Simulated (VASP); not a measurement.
# Fe5Co in VASP: notebook

Fe5Co is run at these levels: PBE; tasks: single point.

All numbers are computed with VASP 6.6.1; they aren't measurements. Logs are shortened: lines on timing, memory, paths and dates and some standing lists are left out, and cuts for length are marked.

## 1. The cell of the first run

The cell holds a disordered packing, 24 atoms: a = 6.589 Å, b = 6.467 Å, c = 6.520 Å, α = 91.41°, β = 87.97°, γ = 93.67°.

## 2. Single point, PBE

Input file INCAR:

```
SYSTEM = Fe5Co
ALGO = Normal
EDIFF = 1E-6
ENCUT = 520
GGA = PE
ISIF = 2
ISMEAR = -1
ISYM = 0
LASPH = .True.
LCHARG = .True.
LELF = .True.
LREAL = Auto
LVHAR = .True.
LWAVE = .False.
NBANDS = 116
NELM = 100
PREC = Accurate
SIGMA = 0.0905
```

Input file KPOINTS:

```
Automatic mesh
0
Gamma
  1 1 1
  0.25 0.25 0.25
```

Input file POSCAR:

```
Fe5Co
1.0
    6.5850490000     -0.2081250000      0.1148480000
   -0.2081250000      6.4634040000     -0.0780520000
    0.1148480000     -0.0780520000      6.5184220000
Fe Co
20 4
Direct
    0.0071316287      0.1930848657      0.3536645229
    0.8817204700      0.8564434413      0.1614550716
    0.5260697929      0.2975825280      0.4716320680
    0.7083979965      0.9867611797      0.4758215394
    0.3331428518      0.4858482393      0.8273471151
    0.5607252198      0.7651663620      0.0158662012
    0.2807694544      0.0294270790      0.0334258862
    0.3418134290      0.3417044725      0.1619450426
    0.6759663655      0.1413739170      0.1717731886
    0.8745256263     -0.0123764339      0.8040980586
    0.4933590447      0.6125543114      0.3294039247
    0.3587539690      0.9610645181      0.3368982297
    0.1768853431      0.6534000847      0.1439227555
    0.1928119402      0.4804394294      0.4658451375
    0.5304564446      0.1487008458      0.8098241471
    1.0416550060      0.6460013795      0.7921059277
    0.1928965313      0.1593300750      0.6868248558
    0.6656698625      0.6651747819      0.6820043823
    0.8659111467      0.4970072689      0.3108570215
    0.0442726242      0.3019891678      0.9746804113
    0.3457053417      0.7990838618      0.7083598648
    0.8368469583      0.3192607849      0.6569807452
    0.0163104622      0.8378877399      0.4985824161
    0.7166347343      0.4628453464      0.9506464815
```

Potentials or basis: VASP PAW PBE potentials, release 64 (Fe, Co).

On the command line:

```sh
$ cat potpaw_PBE.64/Fe/POTCAR potpaw_PBE.64/Co/POTCAR > POTCAR
$ mpirun -np 1 vasp_std > vasp.out
```

OUTCAR:

```text
SYSTEM = Fe5Co
   EDIFF = 1E-6
   ENCUT = 520
   GGA = PE
   ISIF = 2
   ISMEAR = -1
   ISYM = 0
   LASPH = .True.
   LREAL = Auto
   NELM = 100
   PREC = Accurate

 ion  position               nearest neighbor table
   1  0.007  0.193  0.354-  19 2.26  14 2.28  22 2.39   4 2.43  23 2.51   9 2.52  17 2.55  20 2.59
                             2 2.59   8 2.63  12 2.84   7 2.93
   2  0.882  0.856  0.161-   9 2.35   6 2.38  23 2.41  13 2.41   4 2.47  10 2.50  19 2.54   1 2.59
                             7 2.89  16 2.93  24 3.02  11 3.10
   3  0.526  0.298  0.472-  11 2.28   9 2.39   4 2.41  22 2.41   8 2.42  15 2.43  12 2.53  14 2.56
                            17 2.68  19 2.70  18 2.83   5 2.89
   4  0.708  0.987  0.476-   9 2.26  23 2.31   3 2.41   1 2.43  10 2.44   2 2.47  12 2.50  18 2.50
                            22 2.54  15 2.66  11 2.88  21 2.99
   5  0.333  0.486  0.827-  21 2.18  16 2.26  20 2.37   8 2.40  17 2.42  13 2.53  14 2.56  18 2.57
                             6 2.59  15 2.61  24 2.69   3 2.89
   6  0.561  0.765  0.016-  24 2.29  11 2.31  18 2.35   2 2.38  21 2.52   5 2.59   7 2.59   9 2.69
                            13 2.70  12 2.76  10 2.79  15 2.87
   7  0.281  0.029  0.033-  12 2.13   8 2.19  15 2.27  20 2.47  17 2.53   6 2.59  13 2.60  21 2.60
                             9 2.83   2 2.89   1 2.93  10 3.11
   8  0.342  0.342  0.162-   7 2.19  11 2.24  20 2.34  13 2.36  14 2.36   5 2.40   3 2.42   9 2.63
                             1 2.63  12 2.75  24 2.86  15 2.87
   9  0.676  0.141  0.172-   4 2.26   2 2.35   3 2.39   1 2.52  12 2.55  24 2.55  15 2.58   8 2.63
                             6 2.69  19 2.70   7 2.83  20 2.85  10 2.88
  10  0.875  0.988  0.804-  23 2.38  22 2.40  17 2.42   4 2.44   2 2.50  20 2.51  16 2.53  18 2.55
                            15 2.55   6 2.79   9 2.88   7 3.11
  11  0.493  0.613  0.329-   8 2.24  14 2.27   3 2.28   6 2.31  12 2.47  13 2.48  18 2.61  19 2.61
                             4 2.88  21 2.89  24 3.00   2 3.10
  12  0.359  0.961  0.337-   7 2.13  11 2.47   4 2.50   3 2.53   9 2.55  23 2.55  13 2.58  21 2.66
                             8 2.75   6 2.76  17 2.81   1 2.84
  13  0.177  0.653  0.144-   8 2.36  14 2.41   2 2.41  19 2.46  11 2.48  16 2.49   5 2.53  12 2.58
                             7 2.60  20 2.61   6 2.70  23 2.78
  14  0.193  0.480  0.466-  11 2.27   1 2.28   8 2.36  13 2.41  19 2.42  17 2.56  16 2.56   5 2.56
                             3 2.56  23 2.65  21 2.73  22 2.77
  15  0.530  0.149  0.810-   7 2.27  17 2.40   3 2.43  22 2.43  24 2.48  10 2.55   9 2.58  21 2.58
                             5 2.61   4 2.66   8 2.87   6 2.87
  16  0.042  0.646  0.792-  21 2.23   5 2.26  23 2.32  13 2.49  10 2.53  20 2.55  14 2.56  24 2.58
                            22 2.59  18 2.62   2 2.93
  17  0.193  0.159  0.687-  20 2.29  15 2.40  10 2.42   5 2.42   7 2.53   1 2.55  14 2.56  21 2.61
                            23 2.62  22 2.64   3 2.68  12 2.81
  18  0.666  0.665  0.682-  24 2.26  21 2.33   6 2.35   4 2.50  10 2.55  22 2.57   5 2.57  11 2.61
                            16 2.62  23 2.75   3 2.83  19 2.93
  19  0.866  0.497  0.311-   1 2.26  14 2.42  13 2.46   2 2.54  22 2.55  24 2.58  11 2.61  23 2.65
                             9 2.70   3 2.70  20 2.77  18 2.93
  20  0.044  0.302  0.975-  17 2.29   8 2.34   5 2.37  24 2.47   7 2.47  10 2.51  22 2.53  16 2.55
                             1 2.59  13 2.61  19 2.77   9 2.85
  21  0.346  0.799  0.708-   5 2.18  16 2.23  18 2.33   6 2.52  15 2.58   7 2.60  17 2.61  23 2.63
                            12 2.66  14 2.73  11 2.89   4 2.99
  22  0.837  0.319  0.657-  24 2.25   1 2.39  10 2.40   3 2.41  15 2.43  20 2.53   4 2.54  19 2.55
                            18 2.57  16 2.59  17 2.64  14 2.77
  23  0.016  0.838  0.499-   4 2.31  16 2.32  10 2.38   2 2.41   1 2.51  12 2.55  17 2.62  21 2.63
                            19 2.65  14 2.65  18 2.75  13 2.78
  24  0.717  0.463  0.951-  22 2.25  18 2.26   6 2.29  20 2.47  15 2.48   9 2.55  16 2.58  19 2.58
                             5 2.69   8 2.86  11 3.00   2 3.02

IMPORTANT INFORMATION: All symmetrisations will be switched off!
NOSYMM: (Re-)initialisation of all symmetry stuff for point group C_1.

----------------------------------------------------------------------------------------

                                     Primitive cell

  volume of cell :     277.0320

  direct lattice vectors                    reciprocal lattice vectors
     6.585049000 -0.208125000  0.114848000     0.152058621  0.004864718 -0.002620869
    -0.208125000  6.463404000 -0.078052000     0.004864718  0.154895245  0.001769014
     0.114848000 -0.078052000  6.518422000    -0.002620869  0.001769014  0.153478722

  length of vectors
     6.589338086  6.467225015  6.519900885     0.152158991  0.154981714  0.153511291

  position of ions in fractional coordinates (direct lattice)
     0.007131629  0.193084866  0.353664523
     0.881720470  0.856443441  0.161455072
     0.526069793  0.297582528  0.471632068
     0.708397996  0.986761180  0.475821539
     0.333142852  0.485848239  0.827347115
     0.560725220  0.765166362  0.015866201
[... 16 lines left out ...]
     0.016310462  0.837887740  0.498582416
     0.716634734  0.462845346  0.950646482

  ion indices of the primitive-cell ions
   primitive index   ion index
                 1           1
                 2           2
                 3           3
                 4           4
                 5           5
                 6           6
[... 16 lines left out ...]
                23          23
                24          24

----------------------------------------------------------------------------------------

 KPOINTS: Automatic mesh

Automatic generation of k-mesh.
 Grid dimensions read from file:
 generate k-points for:    1    1    1

 Generating k-lattice:

  Cartesian coordinates                     Fractional coordinates (reciprocal lattice)
     0.152058621  0.004864718 -0.002620869     1.000000000  0.000000000  0.000000000
     0.004864718  0.154895245  0.001769014     0.000000000  1.000000000  0.000000000
    -0.002620869  0.001769014  0.153478722     0.000000000  0.000000000  1.000000000

  Length of vectors
     0.152158991  0.154981714  0.153511291

  Shift w.r.t. Gamma in fractional coordinates (k-lattice)
     0.250000000  0.250000000  0.250000000

 Subroutine IBZKPT returns following result:
 ===========================================

 Found      1 irreducible k-points:

 Following reciprocal coordinates:
            Coordinates               Weight
  0.250000  0.250000  0.250000      2.000000
   k-points           NKPTS =      1   k-points in BZ     NKDIM =      1   number of bands    NBANDS=    116
   number of dos      NEDOS =    301   number of ions     NIONS =     24
   total plane-waves  NPLWV = 115200
   dimension x,y,z NGX =    50 NGY =   48 NGZ =   48
   dimension x,y,z NGXF=   100 NGYF=   96 NGZF=   96
   ions per type =              20   4
   NGX,Y,Z   is equivalent  to a cutoff of  12.61, 12.34, 12.24 a.u.
   NGXF,Y,Z  is equivalent  to a cutoff of  25.23, 24.68, 24.48 a.u.
 SYSTEM =  Fe5Co
   PREC   = accura    normal or accurate (medium, high low for compatibility)
   ISTART =      0    job   : 0-new  1-cont  2-samecut
   ICHARG =      2    charge: 1-file 2-atom 10-const
   ISPIN  =      1    spin polarized calculation?
   LNONCOLLINEAR =      F non collinear calculations
   LSORBIT =      F    spin-orbit coupling
   LASPH  =      T    aspherical Exc in radial PAW
   ENCUT  =  520.0 eV  38.22 Ry    6.18 a.u.  12.25 12.02 12.12*2*pi/ulx,y,z
   NELM   =    100;   NELMIN=  2; NELMDL= -5     # of ELM steps
   EDIFF  = 0.1E-05   stopping-criterion for ELM
   LREAL  =      T    real-space projection
   EDIFFG = 0.1E-04   stopping-criterion for IOM
   NSW    =      0    number of steps for IOM
   IBRION =     -1    ionic relax: 0-MD 1-quasi-New 2-CG
   NFREE  =      0    steps in history (QN), initial steepest desc. (CG)
   ISIF   =      2    stress and relaxation
   ISYM   =      0    0-nonsym 1-usesym 2-fastsym
   POTIM  = 0.5000    time-step for ionic-motion
   TEBEG  =    0.0;   TEEND  =   0.0 temperature during run
   PSTRESS=    0.0 pullay stress
   NELECT =     196.0000    total number of electrons
   NUPDOWN=      -1.0000    fix difference up-down
   EMIN   =  10.00;   EMAX   =-10.00  energy-range for DOS
   EFERMI =   0.00;   METHOD = LEGACY
   ISMEAR =    -1;   SIGMA  =   0.09  broadening in eV -4-tet -1-fermi 0-gaus
   EFERMI_NEDOS =   21; number of points for ismear=-14 and -15
   IALGO  =     38    algorithm
   IMIX   =      4    mixing-type and parameters
     AMIX     =   0.40;   BMIX     =  1.00
     AMIX_MAG =   1.60;   BMIX_MAG =  1.00
  volume/ion in A,a.u.               =      11.54        77.90
  Fermi-wavevector in a.u.,A,eV,Ry     =   1.458759  2.756655 28.952896  2.127978
  Thomas-Fermi vector in A             =   2.575406
   LORBIT       =      0    0 simple, 1 ext, 2 COOP (PROOUT), +10 PAW based schemes
   GGA     = PE    functional components
   LHFCALC =     F    Hartree Fock is set to
   AEXX    =    0.0000 exact exchange contribution
   IVDW    =     0    specifies the selected vdW correction
   LEPSILON=     F    determine dielectric tensor
   LRPA    =     F    only Hartree local field effects (RPA)
 non-spin polarized calculation
  energy-cutoff  :      520.00
  volume of cell :      277.03
 maximum number of plane-waves:      7454
 NGX is ok and might be reduce to    50
   NGX = 25   NGY = 25   NGZ = 25

 number of electron     196.0000026 magnetization

 Free energy of the ion-electron system (eV)
  ---------------------------------------------------
  ext. energy  EPLUGINS =         0.00000000
  ---------------------------------------------------
  free energy    TOTEN  =      -183.10161913 eV

  energy without entropy =     -181.76911203  energy(sigma->0) =     -182.43536558

 E-fermi :   6.2448     XC(G=0): -13.0257

 val. band max:        6.2127429985   @ k =   0.2500   0.2500   0.2500
 cond. band min:       6.2512266167   @ k =   0.2500   0.2500   0.2500
 fundamental gap:      0.0384836182
 Fermi energy:         6.2447738723

 k-point     1 :       0.2500    0.2500    0.2500
  band No.  band energies     occupation
      1      -1.2840      2.00000
      2       0.2047      2.00000
      3       0.3817      2.00000
      4       0.4248      2.00000
      5       1.4184      2.00000
      6       1.6153      2.00000
[... 102 lines left out ...]
    109       6.6771      0.01671
    110       6.7046      0.01235
 [bands above 110 left out]

------------------------ aborting loop because EDIFF is reached ----------------------------------------

  FORCE on cell =-STRESS in cart. coord.  units (eV):
  Direction    XX          YY          ZZ          XY          YZ          ZX
  --------------------------------------------------------------------------------------
  -------------------------------------------------------------------------------------
  Total      -30.0527688    -23.0124989    -25.8565330     -4.4180869     -5.8267956      4.0232958
  in kB     -173.8061535   -133.0896974   -149.5377869    -25.5514126    -33.6984899     23.2681910
  external PRESSURE =    -152.1445459 kB  Pullay stress =       0.0000000 kB

 VOLUME and BASIS-vectors are now :
 -----------------------------------------------------------------------------
  energy-cutoff  :      520.00
  volume of cell :      277.03
      direct lattice vectors                 reciprocal lattice vectors
     6.585049000 -0.208125000  0.114848000     0.152058621  0.004864718 -0.002620869
    -0.208125000  6.463404000 -0.078052000     0.004864718  0.154895245  0.001769014
     0.114848000 -0.078052000  6.518422000    -0.002620869  0.001769014  0.153478722

 POSITION                                       TOTAL-FORCE (eV/Angst)
 -----------------------------------------------------------------------------------
      0.04739      1.21890      2.29108         0.883980     -1.718899     -1.423903
      5.64647      5.33943      1.08685         0.371872     -0.733738     -0.474972
      3.45643      1.77710      3.11149        -0.498175     -0.090258      0.912398
      4.51411      6.19326      3.10595        -0.892766     -0.101802      0.960007
      2.18766      3.00632      5.39334         1.268198     -1.097680      0.091712
      3.53498      4.82764      0.10810        -0.909531      1.732601     -0.325483
[... 16 lines left out ...]
     -0.00972      5.37330      3.18645         0.915830     -0.684620     -0.090563
      4.73192      2.76821      6.24289        -0.276440     -0.320521      2.282586
 -----------------------------------------------------------------------------------
    total drift:                               -0.005003      0.001918     -0.006901

  FREE ENERGIE OF THE ION-ELECTRON SYSTEM (eV)
  ---------------------------------------------------
  free  energy   TOTEN  =      -183.1016191342 eV

  energy  without entropy=     -181.7691120329  energy(sigma->0) =     -182.43536558
```

It took 4.3 min on 1 thread of Intel Xeon Platinum 8259CL at 2.50GHz (Skylake/Cascade Lake), shared host; peak memory 0.37 GiB.

Results:

```yaml
Free_energy: -183.1016 eV
Pressure: -15.2 GPa
Largest_force: 2.833 eV/Å
```

Forces in eV/Å, atoms in the order of the input:
```
Fe   0.884 -1.719 -1.424
Fe   0.372 -0.734 -0.475
Fe  -0.498 -0.090  0.912
Fe  -0.893 -0.102  0.960
Fe   1.268 -1.098  0.092
Fe  -0.910  1.733 -0.325
Fe  -1.338 -1.769 -1.325
Fe   0.286 -0.570  0.120
Fe  -0.095  0.573 -0.986
Fe  -0.173 -0.392  1.009
Fe   1.726  2.087  0.207
Fe   0.346  0.359  1.337
Fe   0.373  0.352 -0.138
Fe  -0.280  0.695  1.379
Fe   0.336 -0.270 -0.014
Fe  -2.147 -0.739  0.921
Fe   0.126 -0.528 -1.208
Fe   0.919 -0.464 -1.509
Fe  -1.144  0.401  0.075
Fe  -1.381  0.471  0.817
Co   0.634  2.349 -1.450
Co   0.948  0.457 -1.166
Co   0.916 -0.685 -0.091
Co  -0.276 -0.321  2.283
```

Caveat: the k points lie up to 0.97 Å⁻¹ apart, too coarse for converged energies, forces and pressures; the atoms stand as in a frame of molecular dynamics; the run has no spin polarisation.

## 3. Single point, PBE

Input file INCAR:

```
ALGO     = Normal         # electronic algorithm
EDIFF    = 1E-6           # SCF threshold, eV
ENCUT    = 520            # plane-wave cutoff, eV
GGA      = PE             # functional
ISIF     = 2              # what is computed and relaxed
ISMEAR   = -1             # smearing method
ISYM     = 0            
LASPH    = T              # aspherical terms in the spheres
LCHARG   = F              # write CHGCAR
LREAL    = Auto         
LWAVE    = F              # write WAVECAR
NBANDS   = 116            # bands
NELM     = 60             # most SCF steps
PREC     = Accurate       # precision mode
SIGMA    = 0.0905         # smearing width, eV
```

KPOINTS is that of step 2.

Input file POSCAR:

```
Fe5Co
1.0
    6.5850490000     -0.2081250000      0.1148480000
   -0.2081250000      6.4634040000     -0.0780520000
    0.1148480000     -0.0780520000      6.5184220000
Fe Co
20 4
Direct
   -0.0098803485      0.1820244203      0.3236139219
    0.8437582307      0.8448544633      0.1920455035
    0.4760107722      0.3312407188      0.4995752216
    0.6899912808      1.0042631737      0.5353761433
    0.3896115888      0.4834338429      0.8471829327
    0.5673369193      0.8295863967     -0.0211648821
    0.2192972733     -0.0003584131     -0.0230207293
    0.3162033801      0.3181524242      0.1887949426
    0.6658488394      0.1394604071      0.1436242938
    0.8798125597     -0.0208284905      0.8438741128
    0.5298711875      0.6899053047      0.3164078427
    0.3539210376      0.9827085303      0.3508100953
    0.2027938987      0.6577210149      0.1400496879
    0.1652847045      0.4964062193      0.5060224515
    0.5484797819      0.1347457791      0.8351362295
    1.0185375697      0.6248903884      0.8360311655
    0.2049610243      0.1523860760      0.6647652874
    0.6699695149      0.6617777583      0.6378901855
    0.8096803516      0.4900329297      0.3149320313
   -0.0057110305      0.3353347520      0.9898732314
    0.3474959554      0.8596978567      0.6693866892
    0.8550040514      0.3435580649      0.6418522595
    0.0313447481      0.8443252521      0.5060035071
    0.7047418428      0.5030981853      0.9990573836
```

Potentials or basis: VASP PAW PBE potentials, release 64 (Fe, Co).

On the command line:

```sh
$ cat potpaw_PBE.64/Fe/POTCAR potpaw_PBE.64/Co/POTCAR > POTCAR
$ mpirun -np 1 vasp_std > vasp.out
```

Wall time 4.2 min (1 thread of Intel Xeon Platinum 8259CL at 2.50GHz (Skylake/Cascade Lake), shared host); peak memory 0.36 GiB.

It converged, with:

```
Free energy   : -183.9670 eV
Pressure      : -17.0 GPa
Largest force : 3.607 eV/Å
```

Forces in eV/Å, atoms in the order of the input:
```
Fe   0.540 -0.347  0.357
Fe   1.166 -0.570 -0.606
Fe   1.675  0.522 -0.298
Fe   0.221 -0.032 -1.719
Fe  -1.410  0.058 -0.527
Fe  -2.049 -1.303  0.105
Fe  -0.482  0.046  1.831
Fe   0.700  0.231 -0.929
Fe   0.608  1.245  1.744
Fe  -0.144  0.301 -0.149
Fe  -1.063 -0.858  0.376
Fe  -0.307  1.085 -1.131
Fe  -0.407  0.345  0.755
Fe   0.209  0.473 -0.566
Fe  -1.039  2.233 -1.474
Fe   0.524  2.197 -0.958
Fe  -1.344  1.697 -0.173
Fe   0.574 -0.358  0.898
Fe   1.811  0.018  1.195
Fe   1.284 -2.013  0.704
Co   1.380 -3.262  0.680
Co  -0.473 -1.186  0.452
Co  -0.768 -0.366  0.205
Co  -1.207 -0.155 -0.771
```

Stress tensor (GPa, compression positive):
```
-20.37  -3.08   4.42
 -3.08 -14.98  -4.61
  4.42  -4.61 -15.58
```

Levels at points of the mesh, in eV from the Fermi level:
| k point | band 95 | band 96 | band 97 | band 98 | band 99 | band 100 | band 101 | band 102 |
| --- | --- | --- | --- | --- | --- | --- | --- | --- |
| (0.25, 0.25, 0.25) | -0.19 | -0.12 | -0.08 | -0.01 | 0.03 | 0.09 | 0.13 | 0.16 |

Caveat: the k points lie up to 0.97 Å⁻¹ apart, too coarse for converged energies, forces and pressures; the atoms stand as in a frame of molecular dynamics; the run has no spin polarisation.

[end of part 1 of 3]
